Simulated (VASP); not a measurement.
# AlNi (Pm-3m) in VASP: single point with PBEsol

Aim: the single point of AlNi with PBEsol.

Everything below comes from runs of VASP 6.6.1. Logs are shortened: lines on timing, memory, paths and dates and some standing lists are left out, and cuts for length are marked.

## Step 1: The cell of the first run

It takes space group Pm-3m (No. 221, cubic). Conventional cell: a = 2.790 Å, b = 2.790 Å, c = 2.790 Å, α = 90.00°, β = 90.00°, γ = 90.00°. Al (site symmetry m-3m) has 8 Ni at 2.42 Å and 6 Al at 2.79 Å within 3.2 Å. Ni (site symmetry m-3m) has 8 Al at 2.42 Å and 6 Ni at 2.79 Å within 3.2 Å.

## Step 2: Single point, PBEsol

Input file INCAR:

```
SYSTEM = AlNi
PREC = Accurate
ENCUT = 600
EDIFF = 1E-6
ISMEAR = 1
SIGMA = 0.15
LREAL = .FALSE.
LASPH = .TRUE.
NELM = 120
ALGO = Normal
ISIF = 2
LWAVE = .FALSE.
LCHARG = .FALSE.
GGA = PS
NBANDS = 14
GGA_COMPAT = .FALSE.
```

Input file KPOINTS:

```
regular mesh
0
G
  16 16 16
  0 0 0
```

Input file POSCAR:

```
AlNi
1.0
    2.7902777901      0.0000000000      0.0000000000
    0.0000000000      2.7902777901      0.0000000000
    0.0000000000      0.0000000000      2.7902777901
Al Ni
1 1
Direct
    0.0000000000      0.0000000000      0.0000000000
    0.5000000000      0.5000000000      0.5000000000
```

Potentials or basis: VASP PAW PBE potentials, release 64 (Al, Ni).

On the command line:

```console
$ cat potpaw_PBE.64/Al/POTCAR potpaw_PBE.64/Ni/POTCAR > POTCAR
$ mpirun -np 1 vasp_std > vasp.out
```

OUTCAR:

```text
SYSTEM = AlNi
   PREC = Accurate
   ENCUT = 600
   EDIFF = 1E-6
   ISMEAR = 1
   LREAL = .FALSE.
   LASPH = .TRUE.
   NELM = 120
   ISIF = 2
   GGA = PS

 ion  position               nearest neighbor table
   1  0.000  0.000  0.000-   2 2.42   2 2.42   2 2.42   2 2.42   2 2.42   2 2.42   2 2.42   2 2.42

   2  0.500  0.500  0.500-   1 2.42   1 2.42   1 2.42   1 2.42   1 2.42   1 2.42   1 2.42   1 2.42

  LATTYP: Found a simple cubic cell.
 ALAT       =     2.7902777901

  Lattice vectors:

 A1 = (   2.7902777901,   0.0000000000,   0.0000000000)
 A2 = (   0.0000000000,   2.7902777901,   0.0000000000)
 A3 = (   0.0000000000,   0.0000000000,   2.7902777901)

Analysis of symmetry for initial positions (statically):
=====================================================================
 Subroutine PRICEL returns:
 Original cell was already a primitive cell.

 Routine SETGRP: Setting up the symmetry group for a
 simple cubic supercell.

 Subroutine GETGRP returns: Found 48 space group operations
 (whereof 48 operations were pure point group operations)
 out of a pool of 48 trial point group operations.

The static configuration has the point symmetry O_h .

Analysis of symmetry for dynamics (positions and initial velocities):
=====================================================================
 Subroutine PRICEL returns:
 Original cell was already a primitive cell.

 Routine SETGRP: Setting up the symmetry group for a
 simple cubic supercell.

 Subroutine GETGRP returns: Found 48 space group operations
 (whereof 48 operations were pure point group operations)
 out of a pool of 48 trial point group operations.

The dynamic configuration has the point symmetry O_h .

 Subroutine INISYM returns: Found 48 space group operations
 (whereof 48 operations are pure point group operations),
 and found     1 'primitive' translations

----------------------------------------------------------------------------------------

                                     Primitive cell

  volume of cell :      21.7241

  direct lattice vectors                    reciprocal lattice vectors
     2.790277790  0.000000000  0.000000000     0.358387256  0.000000000  0.000000000
     0.000000000  2.790277790  0.000000000     0.000000000  0.358387256  0.000000000
     0.000000000  0.000000000  2.790277790     0.000000000  0.000000000  0.358387256

  length of vectors
     2.790277790  2.790277790  2.790277790     0.358387256  0.358387256  0.358387256

  position of ions in fractional coordinates (direct lattice)
     0.000000000  0.000000000  0.000000000
     0.500000000  0.500000000  0.500000000

  ion indices of the primitive-cell ions
   primitive index   ion index
                 1           1
                 2           2

----------------------------------------------------------------------------------------

 KPOINTS: regular mesh

Automatic generation of k-mesh.
 Grid dimensions read from file:
 generate k-points for:   16   16   16

 Generating k-lattice:

  Cartesian coordinates                     Fractional coordinates (reciprocal lattice)
     0.022399203  0.000000000  0.000000000     0.062500000  0.000000000  0.000000000
     0.000000000  0.022399203  0.000000000     0.000000000  0.062500000  0.000000000
     0.000000000  0.000000000  0.022399203     0.000000000  0.000000000  0.062500000

  Length of vectors
     0.022399203  0.022399203  0.022399203

  Shift w.r.t. Gamma in fractional coordinates (k-lattice)
     0.000000000  0.000000000  0.000000000

 Subroutine IBZKPT returns following result:
 ===========================================

 Found    165 irreducible k-points:

 Following reciprocal coordinates:
            Coordinates               Weight
  0.000000  0.000000  0.000000      1.000000
  0.062500  0.000000  0.000000      6.000000
  0.125000  0.000000  0.000000      6.000000
  0.187500  0.000000  0.000000      6.000000
  0.250000  0.000000  0.000000      6.000000
  0.312500  0.000000  0.000000      6.000000
[... 16 lines left out ...]
  0.437500  0.125000  0.000000     24.000000
  0.500000  0.125000  0.000000     12.000000
 [... further k-points ...]
   k-points           NKPTS =    165   k-points in BZ     NKDIM =    165   number of bands    NBANDS=     14
   number of dos      NEDOS =    301   number of ions     NIONS =      2
   total plane-waves  NPLWV =  13824
   dimension x,y,z NGX =    24 NGY =   24 NGZ =   24
   dimension x,y,z NGXF=    48 NGYF=   48 NGZF=   48
   ions per type =               1   1
   NGX,Y,Z   is equivalent  to a cutoff of  14.30, 14.30, 14.30 a.u.
   NGXF,Y,Z  is equivalent  to a cutoff of  28.60, 28.60, 28.60 a.u.
 SYSTEM =  AlNi
   PREC   = accura    normal or accurate (medium, high low for compatibility)
   ISTART =      0    job   : 0-new  1-cont  2-samecut
   ICHARG =      2    charge: 1-file 2-atom 10-const
   ISPIN  =      1    spin polarized calculation?
   LNONCOLLINEAR =      F non collinear calculations
   LSORBIT =      F    spin-orbit coupling
   LASPH  =      T    aspherical Exc in radial PAW
   ENCUT  =  600.0 eV  44.10 Ry    6.64 a.u.   5.57  5.57  5.57*2*pi/ulx,y,z
   NELM   =    120;   NELMIN=  2; NELMDL= -5     # of ELM steps
   EDIFF  = 0.1E-05   stopping-criterion for ELM
   LREAL  =      F    real-space projection
   EDIFFG = 0.1E-04   stopping-criterion for IOM
   NSW    =      0    number of steps for IOM
   IBRION =     -1    ionic relax: 0-MD 1-quasi-New 2-CG
   NFREE  =      0    steps in history (QN), initial steepest desc. (CG)
   ISIF   =      2    stress and relaxation
   ISYM   =      2    0-nonsym 1-usesym 2-fastsym
   POTIM  = 0.5000    time-step for ionic-motion
   TEBEG  =    0.0;   TEEND  =   0.0 temperature during run
   PSTRESS=    0.0 pullay stress
   NELECT =      13.0000    total number of electrons
   NUPDOWN=      -1.0000    fix difference up-down
   EMIN   =  10.00;   EMAX   =-10.00  energy-range for DOS
   EFERMI =   0.00;   METHOD = LEGACY
   ISMEAR =     1;   SIGMA  =   0.15  broadening in eV -4-tet -1-fermi 0-gaus
   EFERMI_NEDOS =   21; number of points for ismear=-14 and -15
   IALGO  =     38    algorithm
   IMIX   =      4    mixing-type and parameters
     AMIX     =   0.40;   BMIX     =  1.00
     AMIX_MAG =   1.60;   BMIX_MAG =  1.00
  volume/ion in A,a.u.               =      10.86        73.30
  Fermi-wavevector in a.u.,A,eV,Ry     =   1.379564  2.606998 25.894563  1.903197
  Thomas-Fermi vector in A             =   2.504522
   LORBIT       =      0    0 simple, 1 ext, 2 COOP (PROOUT), +10 PAW based schemes
   GGA     = PS    functional components
   LHFCALC =     F    Hartree Fock is set to
   AEXX    =    0.0000 exact exchange contribution
   IVDW    =     0    specifies the selected vdW correction
   LEPSILON=     F    determine dielectric tensor
   LRPA    =     F    only Hartree local field effects (RPA)
 non-spin polarized calculation
 Methfessel and Paxton  Order N= 1 SIGMA  =   0.15
  energy-cutoff  :      600.00
  volume of cell :       21.72
 maximum number of plane-waves:       742
 NGX is ok and might be reduce to    24

 number of electron      12.9999988 magnetization

 Free energy of the ion-electron system (eV)
  ---------------------------------------------------
  ext. energy  EPLUGINS =         0.00000000
  ---------------------------------------------------
  free energy    TOTEN  =       -11.50734587 eV

  energy without entropy =      -11.50745182  energy(sigma->0) =      -11.50738118

 E-fermi :  11.2130     XC(G=0): -12.6404

 val. band max:       11.2106900480   @ k =   0.5000   0.3750   0.3750
 cond. band min:      11.2297500643   @ k =   0.3750   0.3125   0.1250
 fundamental gap:      0.0190600163
 Fermi energy:        11.2129716563

 k-point     1 :       0.0000    0.0000    0.0000
  band No.  band energies     occupation
      1      -0.6348      2.00000
      2       7.4916      2.00000
      3       7.4916      2.00000
      4       9.4702      2.00000
      5       9.4702      2.00000
      6       9.4702      2.00000
      7      17.1385      0.00000
      8      17.1385      0.00000
      9      17.1385      0.00000
     10      19.6822      0.00000
     11      19.6822      0.00000
     12      26.7461      0.00000
     13      33.2609      0.00000
     14      33.2609      0.00000

 k-point     2 :       0.0625    0.0000    0.0000
  band No.  band energies     occupation
      1      -0.5577      2.00000
      2       7.4883      2.00000
      3       7.5112      2.00000
      4       9.4344      2.00000
      5       9.4344      2.00000
      6       9.4741      2.00000
      7      16.2836      0.00000
      8      17.2403      0.00000
      9      17.2403      0.00000
     10      19.6805      0.00000
     11      20.4779      0.00000
     12      26.9925      0.00000
     13      32.3629      0.00000
     14      32.3629      0.00000

 k-point     3 :       0.1250    0.0000    0.0000
  band No.  band energies     occupation
      1      -0.3274      2.00000
      2       7.4645      2.00000
      3       7.5677      2.00000
      4       9.3354      2.00000
      5       9.3354      2.00000
      6       9.4852      2.00000
      7      14.8254      0.00000
      8      17.5377      0.00000
      9      17.5377      0.00000
     10      19.6752      0.00000
     11      21.7371      0.00000
     12      27.7608      0.00000
     13      30.8246      0.00000
     14      30.8246      0.00000

 k-point     4 :       0.1875    0.0000    0.0000
  band No.  band energies     occupation
      1       0.0530      2.00000
      2       7.3738      2.00000
      3       7.6539      2.00000
      4       9.1947      2.00000
      5       9.1947      2.00000
      6       9.5020      2.00000
      7      13.3953     -0.00000
      8      18.0101      0.00000
      9      18.0101      0.00000
     10      19.6665      0.00000
     11      22.8378      0.00000
     12      29.0664      0.00000
     13      29.2412      0.00000
     14      29.2412      0.00000

 k-point     5 :       0.2500    0.0000    0.0000
  band No.  band energies     occupation
      1       0.5784      2.00000
      2       7.1308      2.00000
      3       7.7583      2.00000
      4       9.0387      2.00000
      5       9.0387      2.00000
      6       9.5218      2.00000
      7      12.1818     -0.00000
      8      18.6321      0.00000
      9      18.6321      0.00000
     10      19.6549      0.00000
     11      23.7391      0.00000
[... 276 lines left out ...]
 k-point    22 :       0.3750    0.1250    0.0000
  band No.  band energies     occupation
      1       2.3032      2.00000
      2       6.0345      2.00000
      3       7.9946      2.00000
      4       8.6795      2.00000
      5       8.7971      2.00000
      6       9.4394      2.00000
      7      10.8807      2.00750
      8      17.3918      0.00000
      9      20.5008      0.00000
     10      20.6023      0.00000
     11      23.6535      0.00000
     12      25.1721      0.00000
     13      26.9130      0.00000
     14      28.8592      0.00000

 k-point    23 :       0.4375    0.1250    0.0000
  band No.  band energies     occupation
      1       3.1829      2.00000
      2       5.1169      2.00000
      3       8.0798      2.00000
      4       8.6203      2.00000
      5       8.7220      2.00000
      6       9.4519      2.00000
      7      10.5944      2.00000
      8      18.0732      0.00000
      9      19.9495      0.00000
     10      21.5139      0.00000
     11      23.3252      0.00000
     12      23.9767      0.00000
     13      27.4849      0.00000
     14      28.4092      0.00000

 k-point    24 :       0.5000    0.1250    0.0000
  band No.  band energies     occupation
      1       4.0975      2.00000
      2       4.1783      2.00000
      3       8.1132      2.00000
      4       8.5958      2.00000
      5       8.6961      2.00000
      6       9.4563      2.00000
      7      10.5119      2.00000
      8      18.5007      0.00000
      9      19.5453      0.00000
     10      22.1701      0.00000
     11      23.2264      0.00000
     12      23.2428      0.00000
     13      27.6252      0.00000
     14      28.4090      0.00000

 [... further k-points ...]

------------------------ aborting loop because EDIFF is reached ----------------------------------------

  FORCE on cell =-STRESS in cart. coord.  units (eV):
  Direction    XX          YY          ZZ          XY          YZ          ZX
  --------------------------------------------------------------------------------------
  -------------------------------------------------------------------------------------
  Total        2.1232545      2.1232545      2.1232545     -0.0000000     -0.0000000     -0.0000000
  in kB      156.5922691    156.5922691    156.5922691     -0.0000000     -0.0000000     -0.0000000
  external PRESSURE =     156.5922691 kB  Pullay stress =       0.0000000 kB

 VOLUME and BASIS-vectors are now :
 -----------------------------------------------------------------------------
  energy-cutoff  :      600.00
  volume of cell :       21.72
      direct lattice vectors                 reciprocal lattice vectors
     2.790277790  0.000000000  0.000000000     0.358387256  0.000000000  0.000000000
     0.000000000  2.790277790  0.000000000     0.000000000  0.358387256  0.000000000
     0.000000000  0.000000000  2.790277790     0.000000000  0.000000000  0.358387256

 POSITION                                       TOTAL-FORCE (eV/Angst)
 -----------------------------------------------------------------------------------
      0.00000      0.00000      0.00000         0.000000      0.000000      0.000000
      1.39514      1.39514      1.39514         0.000000      0.000000      0.000000
 -----------------------------------------------------------------------------------
    total drift:                                0.000000      0.000000     -0.000000

  FREE ENERGIE OF THE ION-ELECTRON SYSTEM (eV)
  ---------------------------------------------------
  free  energy   TOTEN  =       -11.5073458671 eV

  energy  without entropy=      -11.5074518188  energy(sigma->0) =      -11.50738118
```

It took 32 s on 1 thread of Intel Xeon 8481C, shared host; peak memory 0.19 GiB.

Results:

```
Free energy            : -11.5073 eV
Pressure               : 15.7 GPa
Band gap on the k mesh : zero (an odd number of electrons rules out a gap without spin polarisation)
```

Levels at points of the mesh, in eV from the Fermi level:
```
           k point  band 5  band 6  band 7  band 8  band 9  band 10
(0.00, 0.00, 0.00)   -1.74   -1.74    5.93    5.93    5.93     8.47
(0.50, 0.00, 0.00)   -2.54   -1.64   -0.69    8.40   10.48    10.48
(0.50, 0.50, 0.00)   -2.37   -2.37   -1.14    1.65    2.98    13.39
(0.50, 0.50, 0.50)   -1.10    1.90    1.90    1.90    4.61     4.92
```

Caveat: the cell stands under pressure; the PAW data sets were made with another functional, which shifts forces and pressure a little. Spin polarisation is off, so any magnetic state and its effect on volume and gap are missing.
